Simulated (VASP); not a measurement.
# MnS (F-43m) in VASP: a series of runs, part 2 of 2

VASP 6.6.1.

## Step 4: Single point, PBE, collinear spin, ferromagnetic start (23.21 Å³/atom)

This run uses another cell than the first one, of 23.21 Å³/atom.

File INCAR:

```
SYSTEM = MnS
ALGO = Normal ; EDIFF = 1E-6
ENCUT = 500 ; GGA = PE
GGA_COMPAT = .FALSE. ; ISIF = 2
ISMEAR = 0 ; ISPIN = 2
LASPH = .TRUE. ; LCHARG = .FALSE.
LMAXMIX = 4 ; LORBIT = 11
LREAL = .FALSE. ; LWAVE = .FALSE.
MAGMOM = 4.61 0 ; NBANDS = 20
NELM = 200 ; PREC = Accurate
SIGMA = 0.05
```

File KPOINTS:

```
k-points
0
G
  6 6 6
  0 0 0
```

File POSCAR:

```
MnS
1.0
    0.0000000000      2.8525443645      2.8525443645
    2.8525443645      0.0000000000      2.8525443645
    2.8525443645      2.8525443645      0.0000000000
Mn S
1 1
Direct
    0.0000000000      0.0000000000      0.0000000000
    0.2500000000      0.2500000000      0.2500000000
```

Launch:

```console
$ cat potpaw_PBE.64/Mn_pv/POTCAR potpaw_PBE.64/S/POTCAR > POTCAR
$ mpirun -np 1 vasp_std > vasp.out
```

Run time: 57 s. Hardware: 1 thread of Oxide Virtual Turin-like, shared host; peak memory 0.15 GiB.

The run converged. Its results:

```
Free energy                                           : -14.0778 eV
Pressure                                              : -1.6 GPa
Band gap on the k mesh                                : 0.10 eV (least direct gap 0.70 eV)
Net moment                                            : 5.00 μB per cell
Site moments                                          : Mn +4.39; S +0.09 μB
Valence electrons inside the program's atomic spheres : Mn 11.32; S 3.75
```

Levels at points of the mesh, in eV from the valence-band top:
Spin up:
```
           k point  band 8  band 9  band 10  band 11  band 12  band 13  band 14  band 15  band 16  band 17
(0.00, 0.00, 0.00)   -3.27   -3.27     0.00     0.00     0.00     0.70     5.69     5.69     5.69    10.42
(0.50, 0.00, 0.00)   -3.18   -3.18    -2.99    -0.93    -0.93     2.71     6.11     6.11     6.53    10.57
(0.50, 0.50, 0.00)   -3.24   -3.09    -2.81    -2.23    -2.23     2.62     4.12     8.63    10.21    10.21
```
Spin down:
```csv
k point,band 3,band 4,band 5,band 6,band 7,band 8,band 9,band 10,band 11,band 12
"(0.00, 0.00, 0.00)",-46.21,-13.38,-3.17,-3.17,-3.17,0.83,0.83,1.75,2.83,2.83
"(0.50, 0.00, 0.00)",-46.21,-12.81,-4.94,-3.11,-3.11,0.89,0.95,0.95,1.95,1.95
"(0.50, 0.50, 0.00)",-46.21,-12.63,-4.86,-3.23,-3.23,0.11,0.84,1.22,1.28,1.28
```

Caveat: a cell with one magnetic atom can't hold antiferromagnetic order, which such compounds often take. A k mesh can miss the band edges.

## Step 5: Single point, r2SCAN

This run uses another cell than the first one, of 22.51 Å³/atom.

File POSCAR:

```
MnS
1.0
    0.0000000000      2.8236861980      2.8236861980
    2.8236861980      0.0000000000      2.8236861980
    2.8236861980      2.8236861980      0.0000000000
Mn S
1 1
Direct
    0.0000000000      0.0000000000      0.0000000000
    0.2500000000      0.2500000000      0.2500000000
```

File INCAR.step1:

```
SYSTEM = MnS
ALGO = Normal
EDIFF = 1E-5
ENCUT = 550
GGA = PE
GGA_COMPAT = .FALSE.
ISMEAR = 0
LASPH = .TRUE.
LCHARG = .FALSE.
LREAL = .FALSE.
LWAVE = .TRUE.
NBANDS = 16
NELM = 120
PREC = Accurate
SIGMA = 0.05
```

File INCAR.step2:

```
SYSTEM = MnS
ALGO = Normal
EDIFF = 1E-6
ENCUT = 550
GGA_COMPAT = .FALSE.
ISIF = 2
ISMEAR = 0
ISTART = 1
LASPH = .TRUE.
LCHARG = .TRUE.
LELF = .TRUE.
LMIXTAU = .TRUE.
LREAL = .FALSE.
LVHAR = .TRUE.
LWAVE = .FALSE.
METAGGA = R2SCAN
NBANDS = 16
NELM = 120
PREC = Accurate
SIGMA = 0.05
```

File KPOINTS:

```
k-points
0
G
  10 10 10
  0 0 0
```

Potentials or basis: VASP PAW PBE potentials, release 64 (Mn_pv, S).

Launch:

```console
$ cat potpaw_PBE.64/Mn_pv/POTCAR potpaw_PBE.64/S/POTCAR > POTCAR
$ cp INCAR.step1 INCAR
$ mpirun -np 1 vasp_std > vasp.out
$ cp INCAR.step2 INCAR
$ mpirun -np 1 vasp_std > vasp.out
```

OUTCAR:

```text
SYSTEM = MnS
   EDIFF = 1E-6
   ENCUT = 550
   ISIF = 2
   ISMEAR = 0
   ISTART = 1
   LASPH = .TRUE.
   LREAL = .FALSE.
   METAGGA = R2SCAN
   NELM = 120
   PREC = Accurate

 ion  position               nearest neighbor table
   1  0.000  0.000  0.000-   2 2.45   2 2.45   2 2.45   2 2.45
   2  0.250  0.250  0.250-   1 2.45   1 2.45   1 2.45   1 2.45

  LATTYP: Found a face centered cubic cell.
 ALAT       =     5.6473723960

  Lattice vectors:

 A1 = (   0.0000000000,   2.8236861980,   2.8236861980)
 A2 = (   2.8236861980,   0.0000000000,   2.8236861980)
 A3 = (   2.8236861980,   2.8236861980,   0.0000000000)

Analysis of symmetry for initial positions (statically):
=====================================================================
 Subroutine PRICEL returns:
 Original cell was already a primitive cell.

 Routine SETGRP: Setting up the symmetry group for a
 face centered cubic supercell.

 Subroutine GETGRP returns: Found 24 space group operations
 (whereof 24 operations were pure point group operations)
 out of a pool of 48 trial point group operations.

The static configuration has the point symmetry T_d .

Analysis of symmetry for dynamics (positions and initial velocities):
[... 155 lines left out ...]
  free energy    TOTEN  =       -21.76419680 eV

  energy without entropy =      -21.76063885  energy(sigma->0) =      -21.76241783

 E-fermi :   3.5651     XC(G=0):  -9.8492

 val. band max:        3.5611196344   @ k =   0.5000   0.3000   0.1000
 cond. band min:       3.5843201669   @ k =  -0.4000   0.1000   0.0000
 fundamental gap:      0.0232005325
 Fermi energy:         3.5650644393

 k-point     1 :       0.0000    0.0000    0.0000
  band No.  band energies     occupation
      1     -45.9514      2.00000
      2     -45.9514      2.00000
      3     -45.9512      2.00000
      4     -10.6017      2.00000
      5      -0.0534      2.00000
      6      -0.0532      2.00000
[... 433 lines left out ...]
      3     -45.9525      2.00000
      4      -9.9744      2.00000
      5      -1.3839      2.00000
      6      -0.0612      2.00000
[... 8 lines left out ...]
     15      12.1992      0.00000
     16      13.4584      0.00000

 [... further k-points ...]
[... 5 lines left out ...]
  --------------------------------------------------------------------------------------
  -------------------------------------------------------------------------------------
  Total       -6.0986624     -6.0986624     -6.0986624      0.0000000      0.0000000     -0.0000000
  in kB     -217.0030752   -217.0030752   -217.0030752      0.0000000      0.0000000     -0.0000000
  external PRESSURE =    -217.0030752 kB  Pullay stress =       0.0000000 kB

 VOLUME and BASIS-vectors are now :
 -----------------------------------------------------------------------------
  energy-cutoff  :      550.00
  volume of cell :       45.03
      direct lattice vectors                 reciprocal lattice vectors
     0.000000000  2.823686198  2.823686198    -0.177073501  0.177073501  0.177073501
     2.823686198  0.000000000  2.823686198     0.177073501 -0.177073501  0.177073501
     2.823686198  2.823686198  0.000000000     0.177073501  0.177073501 -0.177073501

 POSITION                                       TOTAL-FORCE (eV/Angst)
 -----------------------------------------------------------------------------------
      0.00000      0.00000      0.00000        -0.000000      0.000000      0.000000
      1.41184      1.41184      1.41184         0.000000     -0.000000     -0.000000
 -----------------------------------------------------------------------------------
    total drift:                                0.000000      0.000000      0.000000

  FREE ENERGIE OF THE ION-ELECTRON SYSTEM (eV)
  ---------------------------------------------------
  free  energy   TOTEN  =       -21.7641968047 eV

  energy  without entropy=      -21.7606388507  energy(sigma->0) =      -21.76241783
```

OSZICAR.step1:

```text
N       E                     dE             d eps       ncg     rms          rms(c)
DAV:   1     0.136796003273E+03    0.13680E+03   -0.10790E+04  1560   0.119E+03
DAV:   2    -0.702477537266E+01   -0.14382E+03   -0.13874E+03  1752   0.308E+02
DAV:   3    -0.139080323708E+02   -0.68833E+01   -0.68137E+01  1888   0.734E+01
DAV:   4    -0.140036548925E+02   -0.95623E-01   -0.95608E-01  1752   0.900E+00
DAV:   5    -0.140056457637E+02   -0.19909E-02   -0.19909E-02  1800   0.137E+00    0.111E+01
DAV:   6    -0.155514666922E+02   -0.15458E+01   -0.24466E+01  1504   0.522E+01    0.200E+01
DAV:   7    -0.124136250378E+02    0.31378E+01   -0.18487E+01  1504   0.433E+01    0.399E+00
DAV:   8    -0.123471664677E+02    0.66459E-01   -0.54350E-01  1504   0.643E+00    0.890E-01
DAV:   9    -0.123493060114E+02   -0.21395E-02   -0.34861E-02  1576   0.141E+00    0.408E-01
DAV:  10    -0.123497063082E+02   -0.40030E-03   -0.11216E-03  1872   0.312E-01    0.183E-01
DAV:  11    -0.123495649527E+02    0.14136E-03   -0.96611E-04  1872   0.310E-01    0.837E-02
DAV:  12    -0.123495580229E+02    0.69298E-05   -0.28342E-04  1536   0.205E-01    0.313E-02
DAV:  13    -0.123495521542E+02    0.58687E-05   -0.36440E-05  1560   0.645E-02
   1 F= -.12349552E+02 E0= -.12346619E+02  d E =-.586653E-02
```

Wall time 3.3 min (1 thread of Oxide Virtual Turin-like, shared host); peak memory 0.17 GiB.

Results:

```yaml
Free_energy: -21.7642 eV
Pressure: -21.7 GPa
Band_gap_on_the_k_mesh: zero (an odd number of electrons rules out a gap without spin polarisation)
```

Caveat: the cell stands under tension; the PAW data sets were made with another functional, which shifts forces and pressure a little; an odd number of electrons without spin polarisation forces a metal; a magnetic or distorted state may lie lower; the run has no spin polarisation; semilocal functionals often make such compounds metallic where correlation or magnetic order opens a gap, which also shifts bond lengths. With open d or f shells a metallic result of r2SCAN can be an artefact of self-interaction; +U or a hybrid may open a gap.

## Step 6: Overview

```csv
level,spin,cell,k mesh,cutoff (eV),gap on the mesh (eV),pressure (GPa),moment (μB)
PBE,"collinear, ferromagnetic start","a = 3.970 Å, angles 60.0°, 2 atoms",6 × 6 × 6,500,none,1.0,4.96
PBE,"collinear, ferromagnetic start","a = 3.992 Å, angles 60.0°, 2 atoms",6 × 6 × 6,500,none,0.0,4.97
PBE,"collinear, ferromagnetic start","a = 4.034 Å, angles 60.0°, 2 atoms",6 × 6 × 6,500,0.10,-1.6,5.00
r2SCAN,off,"a = 3.993 Å, angles 60.0°, 2 atoms",10 × 10 × 10,550,none,-21.7,-
```

Alike in all rows: task single point; potentials or basis VASP PAW PBE potentials, release 64 (Mn_pv, S); smearing gaussian 0.05 eV.

Caveats: a cell with one magnetic atom can't hold antiferromagnetic order, which such compounds often take (at least some runs); semilocal functionals often make such compounds metallic where correlation or magnetic order opens a gap, which also shifts bond lengths (at least some runs); the cell stands under tension (at least some runs); the PAW data sets were made with another functional, which shifts forces and pressure a little (at least some runs); an odd number of electrons without spin polarisation forces a metal (at least some runs); a magnetic or distorted state may lie lower (at least some runs).

Absolute energies hang on the potentials; compare differences alone.

The gap in the log of VASP goes by the Fermi energy; the results here count the filled bands.